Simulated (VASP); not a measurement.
# PdPtSe2 (P-6m2) in VASP: further runs

Runs on PdPtSe2. Level: PBE. Tasks: single point, relaxation of cell and atoms.

Program: VASP 6.6.1. These are calculated values, not measurements. Logs are shortened: lines on timing, memory, paths and dates and some standing lists are left out, and cuts for length are marked.

**1. The cell of the first run**

The structure is hexagonal, space group P-6m2 (No. 187). The conventional cell has a = 3.442 Å, b = 3.442 Å, c = 7.164 Å, α = 90.00°, β = 90.00°, γ = 120.00°. Pd (site symmetry -6m2) has 6 Se at 2.71 Å and 6 Pd at 3.44 Å within 3.6 Å. Pt (site symmetry -6m2) has 6 Se at 2.64 Å and 6 Pt at 3.44 Å within 3.5 Å. Se (site symmetry 3m) has 3 Pt at 2.64 Å and 3 Pd at 2.71 Å and 7 Se at 3.44 to 3.48 Å within 3.5 Å.

The cell was generated, and may not be a known phase.

**2. Single point, PBE**

Contents of INCAR:

```
SYSTEM = PdPtSe2
  PREC = Accurate
  ENCUT = 500
  EDIFF = 1E-6
  ISMEAR = 0
  SIGMA = 0.15
  LREAL = .FALSE.
  LASPH = .TRUE.
  NELM = 120
  ALGO = Normal
  ISIF = 2
  LWAVE = .FALSE.
  LCHARG = .TRUE.
  GGA = PE
  LELF = .TRUE.
  LVHAR = .TRUE.
  NBANDS = 24
  GGA_COMPAT = .FALSE.
```

Contents of KPOINTS:

```
regular mesh
0
G
  4 4 3
  0 0 0
```

Contents of POSCAR:

```
PdPtSe2
1.0
    3.4418057694      0.0000000000      0.0000000000
   -1.7209028847      2.9806912312      0.0000000000
    0.0000000000      0.0000000000      7.1642072647
Pd Pt Se
1 1 2
Direct
    0.3333333333      0.6666666667      0.0000000000
    0.6666666667      0.3333333333      0.5000000000
    0.0000000000      0.0000000000      0.2569106838
    0.0000000000      0.0000000000      0.7430893162
```

Potentials or basis: VASP PAW PBE potentials, release 64 (Pd, Pt, Se).

Started as:

```sh
cat potpaw_PBE.64/Pd/POTCAR potpaw_PBE.64/Pt/POTCAR potpaw_PBE.64/Se/POTCAR > POTCAR
mpirun -np 1 vasp_std > vasp.out
```

OUTCAR:

```text
SYSTEM = PdPtSe2
   PREC = Accurate
   ENCUT = 500
   EDIFF = 1E-6
   ISMEAR = 0
   LREAL = .FALSE.
   LASPH = .TRUE.
   NELM = 120
   ISIF = 2
   GGA = PE

 ion  position               nearest neighbor table
   1  0.333  0.667  0.000-   3 2.71   4 2.71   3 2.71   4 2.71   3 2.71   4 2.71
   2  0.667  0.333  0.500-   3 2.64   4 2.64   3 2.64   4 2.64   3 2.64   4 2.64
   3  0.000  0.000  0.257-   2 2.64   2 2.64   2 2.64   1 2.71   1 2.71   1 2.71
   4  0.000  0.000  0.743-   2 2.64   2 2.64   2 2.64   1 2.71   1 2.71   1 2.71

  LATTYP: Found a hexagonal cell.
 ALAT       =     3.4418057694
 C/A-ratio  =     2.0815257294

  Lattice vectors:

 A1 = (   3.4418057694,   0.0000000000,   0.0000000000)
 A2 = (  -1.7209028847,   2.9806912312,   0.0000000000)
 A3 = (   0.0000000000,   0.0000000000,   7.1642072647)

Analysis of symmetry for initial positions (statically):
=====================================================================
 Subroutine PRICEL returns:
 Original cell was already a primitive cell.

 Routine SETGRP: Setting up the symmetry group for a
 hexagonal supercell.

 Subroutine GETGRP returns: Found 12 space group operations
 (whereof 12 operations were pure point group operations)
 out of a pool of 24 trial point group operations.

The static configuration has the point symmetry D_3h.

Analysis of symmetry for dynamics (positions and initial velocities):
=====================================================================
 Subroutine PRICEL returns:
 Original cell was already a primitive cell.

 Routine SETGRP: Setting up the symmetry group for a
 hexagonal supercell.

 Subroutine GETGRP returns: Found 12 space group operations
 (whereof 12 operations were pure point group operations)
 out of a pool of 24 trial point group operations.

The dynamic configuration has the point symmetry D_3h.

 Subroutine INISYM returns: Found 12 space group operations
 (whereof 12 operations are pure point group operations),
 and found     1 'primitive' translations

----------------------------------------------------------------------------------------

                                     Primitive cell

  volume of cell :      73.4973

[... 70 lines left out ...]
   LNONCOLLINEAR =      F non collinear calculations
   LSORBIT =      F    spin-orbit coupling
   LASPH  =      T    aspherical Exc in radial PAW
   ENCUT  =  500.0 eV  36.75 Ry    6.06 a.u.   6.28  6.28 13.06*2*pi/ulx,y,z
   NELM   =    120;   NELMIN=  2; NELMDL= -5     # of ELM steps
   EDIFF  = 0.1E-05   stopping-criterion for ELM
   LREAL  =      F    real-space projection
   EDIFFG = 0.1E-04   stopping-criterion for IOM
   NSW    =      0    number of steps for IOM
   IBRION =     -1    ionic relax: 0-MD 1-quasi-New 2-CG
   NFREE  =      0    steps in history (QN), initial steepest desc. (CG)
   ISIF   =      2    stress and relaxation
   ISYM   =      2    0-nonsym 1-usesym 2-fastsym
   POTIM  = 0.5000    time-step for ionic-motion
   TEBEG  =    0.0;   TEEND  =   0.0 temperature during run
   PSTRESS=    0.0 pullay stress
   NELECT =      32.0000    total number of electrons
   NUPDOWN=      -1.0000    fix difference up-down
   EMIN   =  10.00;   EMAX   =-10.00  energy-range for DOS
   EFERMI =   0.00;   METHOD = LEGACY
   ISMEAR =     0;   SIGMA  =   0.15  broadening in eV -4-tet -1-fermi 0-gaus
   EFERMI_NEDOS =   21; number of points for ismear=-14 and -15
   IALGO  =     38    algorithm
   IMIX   =      4    mixing-type and parameters
     AMIX     =   0.40;   BMIX     =  1.00
     AMIX_MAG =   1.60;   BMIX_MAG =  1.00
  volume/ion in A,a.u.               =      18.37       124.00
  Fermi-wavevector in a.u.,A,eV,Ry     =   1.240798  2.344768 20.947244  1.539579
  Thomas-Fermi vector in A             =   2.375223
   LORBIT       =      0    0 simple, 1 ext, 2 COOP (PROOUT), +10 PAW based schemes
   GGA     = PE    functional components
   LHFCALC =     F    Hartree Fock is set to
   AEXX    =    0.0000 exact exchange contribution
   IVDW    =     0    specifies the selected vdW correction
   LEPSILON=     F    determine dielectric tensor
   LRPA    =     F    only Hartree local field effects (RPA)
 non-spin polarized calculation
 Gauss-broadening in eV      SIGMA  =   0.15
  energy-cutoff  :      500.00
  volume of cell :       73.50
 maximum number of plane-waves:      1892
 NGX is ok and might be reduce to    28
   NGX = 13   NGY = 13   NGZ = 27

 number of electron      31.9999999 magnetization

 Free energy of the ion-electron system (eV)
  ---------------------------------------------------
  ext. energy  EPLUGINS =         0.00000000
  ---------------------------------------------------
  free energy    TOTEN  =       -18.27167307 eV

  energy without entropy =      -18.23006437  energy(sigma->0) =      -18.25086872

 E-fermi :   7.2720     XC(G=0): -11.4513

 val. band max:        7.2684950622   @ k =   0.2500   0.2500   0.0000
 cond. band min:       7.3265880154   @ k =   0.2500  -0.0000   0.0000
 fundamental gap:      0.0580929532
 Fermi energy:         7.2720405033

 k-point     1 :       0.0000    0.0000    0.0000
  band No.  band energies     occupation
      1      -7.8706      2.00000
      2      -6.8624      2.00000
      3      -0.2834      2.00000
      4       3.5081      2.00000
      5       3.5081      2.00000
      6       3.6972      2.00000
[... 205 lines left out ...]
     23      15.4422      0.00000
     24      16.3236      0.00000

------------------------ aborting loop because EDIFF is reached ----------------------------------------

  FORCE on cell =-STRESS in cart. coord.  units (eV):
  Direction    XX          YY          ZZ          XY          YZ          ZX
  --------------------------------------------------------------------------------------
  -------------------------------------------------------------------------------------
  Total       -0.0496299     -0.0496299      0.0722542      0.0000000      0.0000000      0.0000000
  in kB       -1.0818876     -1.0818876      1.5750779      0.0000000      0.0000000      0.0000000
  external PRESSURE =      -0.1962324 kB  Pullay stress =       0.0000000 kB

 VOLUME and BASIS-vectors are now :
 -----------------------------------------------------------------------------
  energy-cutoff  :      500.00
  volume of cell :       73.50
      direct lattice vectors                 reciprocal lattice vectors
     3.441805769  0.000000000  0.000000000     0.290545158  0.167746325  0.000000000
    -1.720902885  2.980691231  0.000000000     0.000000000  0.335492650  0.000000000
     0.000000000  0.000000000  7.164207265     0.000000000  0.000000000  0.139582785

 POSITION                                       TOTAL-FORCE (eV/Angst)
 -----------------------------------------------------------------------------------
     -0.00000      1.98713      0.00000        -0.000000     -0.000000      0.000000
      1.72090      0.99356      3.58210        -0.000000     -0.000000      0.000000
      0.00000      0.00000      1.84056         0.000000      0.000000     -0.035147
      0.00000      0.00000      5.32365         0.000000      0.000000      0.035147
 -----------------------------------------------------------------------------------
    total drift:                               -0.000000      0.000000      0.000000

  FREE ENERGIE OF THE ION-ELECTRON SYSTEM (eV)
  ---------------------------------------------------
  free  energy   TOTEN  =       -18.2716730666 eV

  energy  without entropy=      -18.2300643652  energy(sigma->0) =      -18.25086872
```

stdout:

```text
POSCAR found type information on POSCAR PdPtSe
 POSCAR found :  3 types and       4 ions
 scaLAPACK will be used
 LDA part: xc-table for (Slater+PW92), standard interpolation
 POSCAR, INCAR and KPOINTS ok, starting setup
 FFT: planning ... GRIDC
 FFT: planning ... GRID_SOFT
 FFT: planning ... GRID
 WAVECAR not read
 entering main loop
```

Run time: 32 s. Hardware: 1 thread of Intel Xeon 8259CL, shared host; peak memory 0.2 GiB.

Results:

```yaml
Free_energy: -18.2717 eV
Pressure: 0.0 GPa
Largest_force: 0.035 eV/Å
Band_gap_on_the_k_mesh: zero (bands 16 and 17 overlap by 1.43 eV)
```

Forces in eV/Å, atoms in the order of the input:
```
Pd   0.000  0.000  0.000
Pt   0.000  0.000  0.000
Se   0.000  0.000 -0.035
Se   0.000  0.000  0.035
```

Stress tensor (GPa, compression positive):
```
-0.11  0.00  0.00
 0.00 -0.11  0.00
 0.00  0.00  0.16
```

Caveat: the k points lie up to 0.53 Å⁻¹ apart, too coarse for converged energies and pressures of a metal; spin-orbit coupling is left out, which moves the levels of the heavy elements.

**3. Single point, PBE**

This run uses another cell than the first one, of 21.68 Å³/atom.

Contents of INCAR:

```
SYSTEM = PdPtSe2
  PREC = Accurate
  ENCUT = 500
  EDIFF = 1E-6
  ISMEAR = 0
  SIGMA = 0.15
  LREAL = .False.
  LASPH = .True.
  NELM = 120
  ALGO = Normal
  ISIF = 2
  LWAVE = .False.
  LCHARG = .True.
  GGA = PE
  LELF = .True.
  LVHAR = .True.
  NBANDS = 24
  GGA_COMPAT = .False.
```

Contents of KPOINTS:

```
regular mesh
0
Gamma
  5 5 2
  0 0 0
```

Contents of POSCAR:

```
PdPtSe2
1.0
    3.5618057677      0.0000000000      0.0000000000
   -1.7809028839      3.0846142782      0.0000000000
    0.0000000000      0.0000000000      7.8923435378
Pd Pt Se
1 1 2
Direct
    0.3333333333      0.6666666667      0.0000000000
    0.6666666667      0.3333333333      0.5000000000
    0.3333333333      0.6666666667      0.6959793876
    0.3333333333      0.6666666667      0.3040206124
```

Potentials or basis: VASP PAW PBE potentials, release 64 (Pd, Pt, Se).

Started as:

```sh
cat potpaw_PBE.64/Pd/POTCAR potpaw_PBE.64/Pt/POTCAR potpaw_PBE.64/Se/POTCAR > POTCAR
mpirun -np 1 vasp_std > vasp.out
```

OUTCAR:

```text
SYSTEM = PdPtSe2
   PREC = Accurate
   ENCUT = 500
   EDIFF = 1E-6
   ISMEAR = 0
   LREAL = .False.
   LASPH = .True.
   NELM = 120
   ISIF = 2
   GGA = PE

 ion  position               nearest neighbor table
   1  0.333  0.667  0.000-   3 2.40   4 2.40
   2  0.667  0.333  0.500-   3 2.57   4 2.57   3 2.57   4 2.57   3 2.57   4 2.57
   3  0.333  0.667  0.696-   1 2.40   2 2.57   2 2.57   2 2.57
   4  0.333  0.667  0.304-   1 2.40   2 2.57   2 2.57   2 2.57

  LATTYP: Found a hexagonal cell.
 ALAT       =     3.5618057677
 C/A-ratio  =     2.2158264803

  Lattice vectors:

 A1 = (   3.5618057677,   0.0000000000,   0.0000000000)
 A2 = (  -1.7809028839,   3.0846142782,   0.0000000000)
 A3 = (   0.0000000000,   0.0000000000,   7.8923435378)

Analysis of symmetry for initial positions (statically):
=====================================================================
 Subroutine PRICEL returns:
 Original cell was already a primitive cell.

 Routine SETGRP: Setting up the symmetry group for a
 hexagonal supercell.

 Subroutine GETGRP returns: Found 12 space group operations
 (whereof 12 operations were pure point group operations)
 out of a pool of 24 trial point group operations.

[... 153 lines left out ...]

 val. band max:        5.5006148671   @ k =   0.4000   0.2000   0.0000
 cond. band min:       5.6056571733   @ k =   0.2000   0.2000   0.0000
 fundamental gap:      0.1050423062
 Fermi energy:         5.5346004139

 k-point     1 :       0.0000    0.0000    0.0000
  band No.  band energies     occupation
      1      -9.7666      2.00000
      2      -8.4252      2.00000
      3      -2.0693      2.00000
      4       0.8385      2.00000
      5       0.8385      2.00000
      6       1.3065      2.00000
[... 259 lines left out ...]
     23      13.3871      0.00000
     24      13.4134      0.00000

------------------------ aborting loop because EDIFF is reached ----------------------------------------

  FORCE on cell =-STRESS in cart. coord.  units (eV):
  Direction    XX          YY          ZZ          XY          YZ          ZX
  --------------------------------------------------------------------------------------
  -------------------------------------------------------------------------------------
  Total        0.0299881      0.0299881     -0.0813957     -0.0000000      0.0000000      0.0000000
  in kB        0.5540932      0.5540932     -1.5039553     -0.0000000      0.0000000      0.0000000
  external PRESSURE =      -0.1319230 kB  Pullay stress =       0.0000000 kB

 VOLUME and BASIS-vectors are now :
 -----------------------------------------------------------------------------
  energy-cutoff  :      500.00
  volume of cell :       86.71
      direct lattice vectors                 reciprocal lattice vectors
     3.561805768  0.000000000  0.000000000     0.280756466  0.162094821  0.000000000
    -1.780902884  3.084614278  0.000000000     0.000000000  0.324189642  0.000000000
     0.000000000  0.000000000  7.892343538     0.000000000  0.000000000  0.126705078

 POSITION                                       TOTAL-FORCE (eV/Angst)
 -----------------------------------------------------------------------------------
     -0.00000      2.05641      0.00000         0.000000     -0.000000      0.000000
      1.78090      1.02820      3.94617         0.000000      0.000000      0.000000
     -0.00000      2.05641      5.49291        -0.000000      0.000000     -0.009508
     -0.00000      2.05641      2.39944        -0.000000      0.000000      0.009508
 -----------------------------------------------------------------------------------
    total drift:                               -0.000000      0.000000      0.000000

  FREE ENERGIE OF THE ION-ELECTRON SYSTEM (eV)
  ---------------------------------------------------
  free  energy   TOTEN  =       -17.9667031615 eV

  energy  without entropy=      -17.9254719193  energy(sigma->0) =      -17.94608754
```

OSZICAR:

```text
N       E                     dE             d eps       ncg     rms          rms(c)
DAV:   1     0.166721024805E+03    0.16672E+03   -0.14168E+04   480   0.115E+03
DAV:   2    -0.114637656713E+02   -0.17818E+03   -0.16611E+03   560   0.235E+02
DAV:   3    -0.187181001634E+02   -0.72543E+01   -0.71709E+01   616   0.482E+01
DAV:   4    -0.187807738938E+02   -0.62674E-01   -0.62661E-01   544   0.495E+00
DAV:   5    -0.187818475225E+02   -0.10736E-02   -0.10736E-02   640   0.628E-01    0.134E+01
DAV:   6    -0.189192363663E+02   -0.13739E+00   -0.41193E+00   552   0.247E+01    0.138E+01
DAV:   7    -0.180952262348E+02    0.82401E+00   -0.20957E+00   536   0.160E+01    0.610E+00
DAV:   8    -0.180254983192E+02    0.69728E-01   -0.67252E-01   560   0.762E+00    0.304E+00
DAV:   9    -0.179697928046E+02    0.55706E-01   -0.14857E-01   536   0.346E+00    0.540E-01
DAV:  10    -0.179667773752E+02    0.30154E-02   -0.12271E-02   576   0.842E-01    0.218E-01
DAV:  11    -0.179667312533E+02    0.46122E-04   -0.19451E-03   584   0.264E-01    0.823E-02
DAV:  12    -0.179667071986E+02    0.24055E-04   -0.29133E-04   592   0.155E-01    0.264E-02
DAV:  13    -0.179667026271E+02    0.45715E-05   -0.39878E-05   544   0.515E-02    0.933E-03
DAV:  14    -0.179667031615E+02   -0.53442E-06   -0.22000E-06   480   0.107E-02
   1 F= -.17966703E+02 E0= -.17946088E+02  d E =-.412312E-01
```

stdout:

```text
POSCAR found type information on POSCAR PdPtSe
 POSCAR found :  3 types and       4 ions
 scaLAPACK will be used
 LDA part: xc-table for (Slater+PW92), standard interpolation
 POSCAR, INCAR and KPOINTS ok, starting setup
 FFT: planning ... GRIDC
 FFT: planning ... GRID_SOFT
 FFT: planning ... GRID
 WAVECAR not read
 entering main loop
```

It took 52 s on 1 thread of Intel Xeon 8259CL, shared host; peak memory 0.22 GiB.

What came out:

* Free energy: -17.9667 eV
* Pressure: 0.0 GPa
* Largest force: 0.010 eV/Å
* Band gap on the k mesh: zero (bands 16 and 17 overlap by 1.05 eV)

Forces on the atoms (eV/Å):
```
Pd   0.000  0.000  0.000
Pt   0.000  0.000  0.000
Se   0.000  0.000 -0.010
Se   0.000  0.000  0.010
```

Stress tensor (GPa, compression positive):
```
 0.06  0.00  0.00
 0.00  0.06  0.00
 0.00  0.00 -0.15
```

Levels at points of the mesh, in eV from the Fermi level:
```tsv
k point	band 12	band 13	band 14	band 15	band 16	band 17	band 18	band 19	band 20	band 21
(0.00, 0.00, 0.00)	-2.12	-1.60	-1.60	0.56	0.56	0.92	0.92	1.39	4.32	5.69
(0.00, 0.00, 0.50)	-2.10	-1.60	-1.60	0.36	0.36	1.09	1.09	2.93	4.39	6.34
```

Caveat: the k points lie up to 0.41 Å⁻¹ apart, too coarse for converged energies and pressures of a metal; spin-orbit coupling is left out, which moves the levels of the heavy elements.

**4. Relaxation of cell and atoms, PBE**

This run uses another cell than the first one, of 21.22 Å³/atom.

Contents of INCAR:

```
SYSTEM = PdPtSe2
  PREC = Accurate
  ENCUT = 500
  EDIFF = 1E-7
  ISMEAR = 0
  SIGMA = 0.15
  LREAL = .FALSE.
  LASPH = .TRUE.
  NELM = 120
  ALGO = Normal
  ISIF = 3
  LWAVE = .FALSE.
  LCHARG = .FALSE.
  GGA = PE
  IBRION = 2
  NSW = 36
  EDIFFG = -0.08
  GGA_COMPAT = .FALSE.
  NELMIN = 4
```

Contents of KPOINTS:

```
Automatic mesh
0
G
  5 5 2
  0 0 0
```

Contents of POSCAR:

```
PdPtSe2
1.0
    3.3041664600      0.0000000000      0.0000000000
   -1.6520832300      2.8614921000      0.0000000000
    0.0000000000      0.0000000000      8.9762247800
Pd Pt Se
1 1 2
Direct
    0.3333333300      0.6666666700      0.0000000000
    0.6666666700      0.3333333300      0.5000000000
    0.3333333300      0.6666666700      0.6770768200
    0.3333333300      0.6666666700      0.3229231800
```

Started as:

```sh
cat potpaw_PBE.64/Pd/POTCAR potpaw_PBE.64/Pt/POTCAR potpaw_PBE.64/Se/POTCAR > POTCAR
mpirun -np 1 vasp_std > vasp.out
```

Run time: 2.9 min. Hardware: 1 thread of Intel Xeon 8481C, shared host; peak memory 0.21 GiB.

The run converged. Its results:

```yaml
Free_energy: -17.9664 eV
Relaxed_volume: 21.65 Å³/atom
Relaxed_cell: a = 3.560 Å, b = 3.560 Å, c = 7.890 Å, α = 90.00°, β = 90.00°, γ = 120.00°
Space_group_after_relaxing_to_0.1_Å: P-6m2 (No. 187)
Energy_gained_by_relaxing: 290.3 meV/atom
Ionic_steps: 8
Pressure_after_relaxing: 0.1 GPa
Largest_force_after_relaxing: 0.032 eV/Å
Band_gap_on_the_k_mesh: zero (bands 16 and 17 overlap by 1.05 eV)
```

Forces in eV/Å, atoms in the order of the input:
```
Pd   0.000  0.000  0.000
Pt   0.000  0.000  0.000
Se   0.000  0.000 -0.032
Se   0.000  0.000  0.032
```

The path:
| step | energy change (eV) | largest force (eV/Å) | pressure (GPa) | volume (Å³) |
| --- | --- | --- | --- | --- |
| 1 | 0.0000 | 2.3330 | 6.35 | 84.87 |
| 2 | -0.4686 | 0.0973 | -8.14 | 95.44 |
| 3 | -0.4807 | 0.3719 | -6.55 | 93.62 |
| 4 | -1.0728 | 0.0174 | -4.42 | 90.28 |
| 5 | -1.1300 | 0.4763 | -2.73 | 89.18 |
| 6 | -1.1568 | 0.2054 | 0.84 | 85.84 |
| 7 | -1.1607 | 0.0174 | -0.17 | 86.68 |
| 8 | -1.1613 | 0.0320 | 0.07 | 86.58 |

Final structure:
```xyz
4
Lattice="3.5596 0.0000 0.0000 -1.7798 3.0827 0.0000 0.0000 0.0000 7.8902" Properties=species:S:1:pos:R:3 pbc="T T T"
Pd    0.0000    2.0552    0.0000
Pt    1.7798    1.0276    3.9451
Se    0.0000    2.0552    5.4933
Se    0.0000    2.0552    2.3969
```

Levels at points of the mesh, in eV from the Fermi level:
```
           k point  band 13  band 14  band 15  band 16  band 17  band 18  band 19  band 20
(0.00, 0.00, 0.00)    -1.61    -1.61     0.56     0.56     0.92     0.92     1.39     4.33
(0.00, 0.00, 0.50)    -1.60    -1.60     0.36     0.36     1.09     1.09     2.93     4.40
```

Caveat: the k points lie up to 0.41 Å⁻¹ apart in the final cell, too coarse for converged energies and pressures of a metal; spin-orbit coupling is left out, which moves the levels of the heavy elements.

**5. The runs side by side**

| task | cell | k mesh | gap on the mesh (eV) | pressure (GPa) | largest force (eV/Å) |
| --- | --- | --- | --- | --- | --- |
| single point | a = 3.442, b = 3.442, c = 7.164 Å, angles 90.0, 90.0, 120.0°, 4 atoms, atomic positions A | 4 × 4 × 3 | none | 0.0 | 0.04 |
| single point | a = 3.562, b = 3.562, c = 7.892 Å, angles 90.0, 90.0, 120.0°, 4 atoms, atomic positions B | 5 × 5 × 2 | none | 0.0 | 0.01 |
| relaxation of cell and atoms | relaxed from a = 3.304, b = 3.304, c = 8.976 Å, angles 90.0, 90.0, 120.0°, 4 atoms, atomic positions C | 5 × 5 × 2 | none | 0.1 | 0.03 |

Alike in all rows: level PBE; potentials or basis VASP PAW PBE potentials, release 64 (Pd, Pt, Se); no spin polarisation; cutoff (eV) 500; smearing gaussian 0.15 eV.

Caveats: all runs use coarse meshes; spin-orbit coupling is left out, which moves the levels of the heavy elements.

Total energies depend on the potentials used, so only differences within one code and one set of settings carry meaning.

The gap in the log of VASP goes by the Fermi energy; the results here count the filled bands.